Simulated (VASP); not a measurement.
# CdSi26C27 (a cell with a defect) in VASP: relaxation of the atoms with PBE

Aim: the relaxation of the atoms of CdSi26C27 (a cell with a defect) with PBE.

Program: VASP 6.6.1. These are calculated values, not measurements. Logs are shortened: lines on timing, memory, paths and dates and some standing lists are left out, and cuts for length are marked.

### Step 1. The cell of the first run

The cell holds a defect, 54 atoms: a = 9.245 Å, b = 9.245 Å, c = 9.245 Å, α = 60.00°, β = 60.00°, γ = 60.00°.

### Step 2. Relaxation of the atoms, PBE

Input file INCAR:

```
SYSTEM = CdSi26C27
  PREC = Accurate
  ENCUT = 520
  EDIFF = 1E-6
  ISMEAR = -1
  SIGMA = 0.01
  LREAL = Auto
  LASPH = .True.
  NELM = 100
  ALGO = Normal
  ISIF = 2
  LWAVE = .False.
  LCHARG = .False.
  GGA = PE
  IBRION = 2
  NSW = 60
  EDIFFG = -0.03
  NELECT = 226.0
  LUSENCCL = .False.
```

Input file KPOINTS:

```
Automatic mesh
0
Gamma
  3 3 3
  0 0 0
```

Input file POSCAR:

```
CdSi26C27
1.0
    0.0000000000      6.5370000000      6.5370000000
    6.5370000000      0.0000000000      6.5370000000
    6.5370000000      6.5370000000      0.0000000000
Cd Si C
1 26 27
Direct
    0.0000000000      0.0000000000      0.0000000000
    0.0000000000      0.0000000000      0.3333333333
    0.0000000000      0.0000000000      0.6666666667
    0.0000000000      0.3333333333      0.0000000000
    0.0000000000      0.3333333333      0.3333333333
    0.0000000000      0.3333333333      0.6666666667
    0.0000000000      0.6666666667      0.0000000000
    0.0000000000      0.6666666667      0.3333333333
    0.0000000000      0.6666666667      0.6666666667
    0.3333333333      0.0000000000      0.0000000000
    0.3333333333      0.0000000000      0.3333333333
    0.3333333333      0.0000000000      0.6666666667
    0.3333333333      0.3333333333      0.0000000000
    0.3333333333      0.3333333333      0.3333333333
    0.3333333333      0.3333333333      0.6666666667
    0.3333333333      0.6666666667      0.0000000000
    0.3333333333      0.6666666667      0.3333333333
    0.3333333333      0.6666666667      0.6666666667
    0.6666666667      0.0000000000      0.0000000000
    0.6666666667      0.0000000000      0.3333333333
    0.6666666667      0.0000000000      0.6666666667
    0.6666666667      0.3333333333      0.0000000000
    0.6666666667      0.3333333333      0.3333333333
    0.6666666667      0.3333333333      0.6666666667
    0.6666666667      0.6666666667      0.0000000000
    0.6666666667      0.6666666667      0.3333333333
    0.6666666667      0.6666666667      0.6666666667
    0.0833333333      0.0833333333      0.0833333333
    0.0833333333      0.0833333333      0.4166666667
    0.0833333333      0.0833333333      0.7500000000
    0.0833333333      0.4166666667      0.0833333333
    0.0833333333      0.4166666667      0.4166666667
    0.0833333333      0.4166666667      0.7500000000
    0.0833333333      0.7500000000      0.0833333333
    0.0833333333      0.7500000000      0.4166666667
    0.0833333333      0.7500000000      0.7500000000
    0.4166666667      0.0833333333      0.0833333333
    0.4166666667      0.0833333333      0.4166666667
    0.4166666667      0.0833333333      0.7500000000
    0.4166666667      0.4166666667      0.0833333333
    0.4166666667      0.4166666667      0.4166666667
    0.4166666667      0.4166666667      0.7500000000
    0.4166666667      0.7500000000      0.0833333333
    0.4166666667      0.7500000000      0.4166666667
    0.4166666667      0.7500000000      0.7500000000
    0.7500000000      0.0833333333      0.0833333333
    0.7500000000      0.0833333333      0.4166666667
    0.7500000000      0.0833333333      0.7500000000
    0.7500000000      0.4166666667      0.0833333333
    0.7500000000      0.4166666667      0.4166666667
    0.7500000000      0.4166666667      0.7500000000
    0.7500000000      0.7500000000      0.0833333333
    0.7500000000      0.7500000000      0.4166666667
    0.7500000000      0.7500000000      0.7500000000
```

Potentials or basis: VASP PAW PBE potentials, release 64 (Cd, Si, C).

Launch:

```console
$ cat potpaw_PBE.64/Cd/POTCAR potpaw_PBE.64/Si/POTCAR potpaw_PBE.64/C/POTCAR > POTCAR
$ mpirun -np 1 vasp_std > vasp.out
```

OUTCAR:

```text
SYSTEM = CdSi26C27
   PREC = Accurate
   ENCUT = 520
   EDIFF = 1E-6
   ISMEAR = -1
   LREAL = Auto
   LASPH = .True.
   NELM = 100
   ISIF = 2
   GGA = PE
   IBRION = 2
   NSW = 60
   EDIFFG = -0.03
   NELECT = 226.0

 ion  position               nearest neighbor table
   1  0.000  0.000  0.000-  28 1.89  30 1.89  34 1.89  46 1.89   7 3.08   8 3.08  10 3.08  12 3.08
                            16 3.08  19 3.08  20 3.08  22 3.08   2 3.08   3 3.08   4 3.08   6 3.08
   2  0.000  0.000  0.333-  28 1.89  29 1.89  35 1.89  47 1.89  10 3.08  11 3.08  17 3.08  20 3.08
                            23 3.08   1 3.08   4 3.08   5 3.08   8 3.08  21 3.08   9 3.08   3 3.08
   3  0.000  0.000  0.667-  30 1.89  29 1.89  36 1.89  48 1.89  12 3.08  18 3.08  19 3.08  21 3.08
                            24 3.08   1 3.08   6 3.08   7 3.08   9 3.08  11 3.08   5 3.08   2 3.08
   4  0.000  0.333  0.000-  28 1.89  31 1.89  33 1.89  49 1.89  10 3.08  13 3.08  15 3.08  22 3.08
                            23 3.08   1 3.08   2 3.08   5 3.08   6 3.08   9 3.08  25 3.08   7 3.08
   5  0.000  0.333  0.333-  29 1.89  31 1.89  50 1.89  32 1.89  14 3.08  23 3.08   2 3.08   4 3.08
                            11 3.08  13 3.08   3 3.08   7 3.08  24 3.08  26 3.08   6 3.08   8 3.08
   6  0.000  0.333  0.667-  30 1.89  32 1.89  33 1.89  51 1.89  15 3.08  22 3.08  24 3.08   1 3.08
                             3 3.08   4 3.08  12 3.08  14 3.08  27 3.08   8 3.08   9 3.08   5 3.08
   7  0.000  0.667  0.000-  34 1.89  31 1.89  36 1.89  52 1.89  16 3.08  18 3.08  19 3.08  25 3.08
                            26 3.08   1 3.08   3 3.08   8 3.08   9 3.08  13 3.08   5 3.08   4 3.08
   8  0.000  0.667  0.333-  32 1.89  34 1.89  35 1.89  53 1.89  17 3.08  20 3.08  26 3.08   1 3.08
                             2 3.08   7 3.08  16 3.08  14 3.08  27 3.08   5 3.08   9 3.08   6 3.08
   9  0.000  0.667  0.667-  36 1.89  35 1.89  33 1.89  54 1.89  25 3.08  27 3.08   3 3.08   7 3.08
[... 62 lines left out ...]
  53  0.750  0.750  0.417-   8 1.89  20 1.89  26 1.89  27 1.89
  54  0.750  0.750  0.750-  27 1.89  21 1.89  25 1.89   9 1.89

  LATTYP: Found a face centered cubic cell.
 ALAT       =    13.0740000000

  Lattice vectors:

 A1 = (   0.0000000000,   6.5370000000,   6.5370000000)
 A2 = (   6.5370000000,   0.0000000000,   6.5370000000)
 A3 = (   6.5370000000,   6.5370000000,   0.0000000000)

Analysis of symmetry for initial positions (statically):
=====================================================================
 Subroutine PRICEL returns:
 Original cell was already a primitive cell.

 Routine SETGRP: Setting up the symmetry group for a
 face centered cubic supercell.

 Subroutine GETGRP returns: Found 24 space group operations
 (whereof 24 operations were pure point group operations)
 out of a pool of 48 trial point group operations.

The static configuration has the point symmetry T_d .

Analysis of symmetry for dynamics (positions and initial velocities):
=====================================================================
 Subroutine PRICEL returns:
 Original cell was already a primitive cell.

[... 210 lines left out ...]
     AMIX_MAG =   1.60;   BMIX_MAG =  1.00
  volume/ion in A,a.u.               =      10.35        69.82
  Fermi-wavevector in a.u.,A,eV,Ry     =   1.210754  2.287993 19.945116  1.465925
  Thomas-Fermi vector in A             =   2.346291
   LORBIT       =      0    0 simple, 1 ext, 2 COOP (PROOUT), +10 PAW based schemes
   GGA     = PE    functional components
   LHFCALC =     F    Hartree Fock is set to
   AEXX    =    0.0000 exact exchange contribution
   IVDW    =     0    specifies the selected vdW correction
   LEPSILON=     F    determine dielectric tensor
   LRPA    =     F    only Hartree local field effects (RPA)
 conjugate gradient relaxation of ions
 non-spin polarized calculation
  energy-cutoff  :      520.00
  volume of cell :      558.68
 maximum number of plane-waves:     15070
 NGX is ok and might be reduce to    70

--------------------------------------- Ionic step        1  -------------------------------------------

 number of electron     225.9999995 magnetization

 Free energy of the ion-electron system (eV)
  ---------------------------------------------------
  ext. energy  EPLUGINS =         0.00000000
  ---------------------------------------------------
  free energy    TOTEN  =      -374.59243711 eV

  energy without entropy =     -374.59169236  energy(sigma->0) =     -374.59206474

------------------------ aborting loop because EDIFF is reached ----------------------------------------

  FORCE on cell =-STRESS in cart. coord.  units (eV):
  Direction    XX          YY          ZZ          XY          YZ          ZX
  --------------------------------------------------------------------------------------
  -------------------------------------------------------------------------------------
  Total       53.1770185     53.1770185     53.1770185     -0.0000000      0.0000000     -0.0000000
  in kB      152.4997444    152.4997444    152.4997444     -0.0000000      0.0000000     -0.0000000
  external PRESSURE =     152.4997444 kB  Pullay stress =       0.0000000 kB
[... 603 lines left out ...]
--------------------------------------- Ionic step        8  -------------------------------------------

 number of electron     225.9999998 magnetization

 Free energy of the ion-electron system (eV)
  ---------------------------------------------------
  ext. energy  EPLUGINS =         0.00000000
  ---------------------------------------------------
  free energy    TOTEN  =      -378.27130230 eV

  energy without entropy =     -378.27130230  energy(sigma->0) =     -378.27130230

 E-fermi :   9.2569     XC(G=0): -11.4584

 val. band max:        8.9805371433   @ k =   0.0000   0.0000   0.0000
 cond. band min:       9.5928311756   @ k =   0.3333   0.3333   0.0000
 fundamental gap:      0.6122940322
 Fermi energy:         9.2568878927

 k-point     1 :       0.0000    0.0000    0.0000
  band No.  band energies     occupation
      1      -7.4773      2.00000
      2      -5.4961      2.00000
      3      -5.4627      2.00000
      4      -5.4627      2.00000
      5      -5.4627      2.00000
      6      -5.4375      2.00000
[... 501 lines left out ...]
    124      13.0682      0.00000
    125      13.0885      0.00000
 [bands above 125 left out]

------------------------ aborting loop because EDIFF is reached ----------------------------------------

  FORCE on cell =-STRESS in cart. coord.  units (eV):
  Direction    XX          YY          ZZ          XY          YZ          ZX
  --------------------------------------------------------------------------------------
  -------------------------------------------------------------------------------------
  Total       49.0961500     49.0961500     49.0961500      0.0000000      0.0000000      0.0000000
  in kB      140.7967301    140.7967301    140.7967301      0.0000000      0.0000000      0.0000000
  external PRESSURE =     140.7967301 kB  Pullay stress =       0.0000000 kB
[... 69 lines left out ...]
  FREE ENERGIE OF THE ION-ELECTRON SYSTEM (eV)
  ---------------------------------------------------
  free  energy   TOTEN  =      -378.2713023040 eV

  energy  without entropy=     -378.2713023040  energy(sigma->0) =     -378.27130230

 reached required accuracy - stopping structural energy minimisation
```

It took 12 min on 1 × NVIDIA H100 80GB with 1 thread of Intel Xeon Platinum 8481C at 2.70GHz (Sapphire Rapids), shared host; peak memory 1.6 GiB.

What came out:

```
Free energy                  : -378.2713 eV
Energy gained by relaxing    : 68.1 meV/atom
Ionic steps                  : 8
Largest force after relaxing : 0.013 eV/Å
```

Forces in eV/Å, atoms in the order of the input:
```
Cd   0.000  0.000  0.000
Si   0.003  0.003  0.009
Si  -0.003 -0.003  0.009
Si   0.003  0.009  0.003
Si   0.003 -0.003 -0.003
Si  -0.009 -0.003  0.003
Si  -0.003  0.009 -0.003
Si  -0.009  0.003 -0.003
Si  -0.004  0.004  0.004
Si   0.009  0.003  0.003
Si  -0.003  0.003 -0.003
Si  -0.003 -0.009  0.003
Si  -0.003 -0.003  0.003
Si   0.003  0.003  0.003
Si   0.000  0.000  0.013
Si  -0.003  0.003 -0.009
Si   0.000  0.013  0.000
Si  -0.013  0.000  0.000
Si   0.009 -0.003 -0.003
Si   0.003 -0.009 -0.003
Si   0.004 -0.004  0.004
Si   0.003 -0.003 -0.009
Si   0.013  0.000  0.000
Si   0.000 -0.013  0.000
Si   0.004  0.004 -0.004
Si   0.000  0.000 -0.013
Si  -0.004 -0.004 -0.004
C   -0.004 -0.004 -0.004
C    0.000  0.000 -0.003
C    0.004  0.004 -0.004
C    0.000 -0.003  0.000
C    0.003  0.000  0.000
C    0.008 -0.008 -0.004
C    0.004 -0.004  0.004
C    0.008 -0.004 -0.008
C    0.004 -0.008 -0.008
C   -0.003  0.000  0.000
C    0.000  0.003  0.000
C   -0.008  0.008 -0.004
C    0.000  0.000  0.003
C   -0.002 -0.002 -0.002
C    0.002  0.002 -0.002
C   -0.008 -0.004  0.008
C    0.002 -0.002  0.002
C    0.004  0.008  0.008
C   -0.004  0.004  0.004
C   -0.004  0.008 -0.008
C   -0.008  0.004 -0.008
C   -0.004 -0.008  0.008
C   -0.002  0.002  0.002
C    0.008  0.004  0.008
C   -0.008 -0.008  0.004
C    0.008  0.008  0.004
C    0.000  0.000  0.000
```

Step by step:
| step | energy change (eV) | largest force (eV/Å) | pressure (GPa) |
| --- | --- | --- | --- |
| 1 | 0.0000 | 8.0731 | 15.25 |
| 2 | -1.1688 | 3.6227 | 15.71 |
| 3 | -3.4576 | 0.9572 | 14.24 |
| 4 | -3.5968 | 0.6213 | 14.03 |
| 5 | -3.6690 | 0.2705 | 14.06 |
| 6 | -3.6783 | 0.0539 | 14.09 |
| 7 | -3.6787 | 0.0333 | 14.09 |
| 8 | -3.6789 | 0.0134 | 14.08 |

Final structure:
```
Cd Si C
1.0
     0.00000    6.53700    6.53700
     6.53700    0.00000    6.53700
     6.53700    6.53700    0.00000
Cd Si C
1 26 27
Direct
  0.00000 0.00000 0.00000
  0.00202 0.00202 0.33140
  0.00202 0.00202 0.66456
  0.00202 0.33140 0.00202
  0.00170 0.33277 0.33277
  0.00202 0.33140 0.66456
  0.00202 0.66456 0.00202
  0.00202 0.66456 0.33140
  0.00062 0.66646 0.66646
  0.33140 0.00202 0.00202
  0.33277 0.00170 0.33277
  0.33140 0.00202 0.66456
  0.33277 0.33277 0.00170
  0.33277 0.33277 0.33277
  0.33266 0.33266 0.66734
  0.33140 0.66456 0.00202
  0.33266 0.66734 0.33266
  0.33266 0.66734 0.66734
  0.66456 0.00202 0.00202
  0.66456 0.00202 0.33140
  0.66646 0.00062 0.66646
  0.66456 0.33140 0.00202
  0.66734 0.33266 0.33266
  0.66734 0.33266 0.66734
  0.66646 0.66646 0.00062
  0.66734 0.66734 0.33266
  0.66646 0.66646 0.66646
  0.09391 0.09391 0.09391
  0.08239 0.08239 0.41761
  0.09391 0.09391 0.71826
  0.08239 0.41761 0.08239
  0.08239 0.41761 0.41761
  0.08297 0.41657 0.75023
  0.09391 0.71826 0.09391
  0.08297 0.75023 0.41657
  0.08297 0.75023 0.75023
  0.41761 0.08239 0.08239
  0.41761 0.08239 0.41761
  0.41657 0.08297 0.75023
  0.41761 0.41761 0.08239
  0.41663 0.41663 0.41663
  0.41663 0.41663 0.75011
  0.41657 0.75023 0.08297
  0.41663 0.75011 0.41663
  0.41657 0.75023 0.75023
  0.71826 0.09391 0.09391
  0.75023 0.08297 0.41657
  0.75023 0.08297 0.75023
  0.75023 0.41657 0.08297
  0.75011 0.41663 0.41663
  0.75023 0.41657 0.75023
  0.75023 0.75023 0.08297
  0.75023 0.75023 0.41657
  0.75000 0.75000 0.75000
```

Caveat: the cell carries a net charge on a neutralising background, which shifts energy and pressure; the cell is charged against a uniform background, so pressure and absolute levels hang on convention.
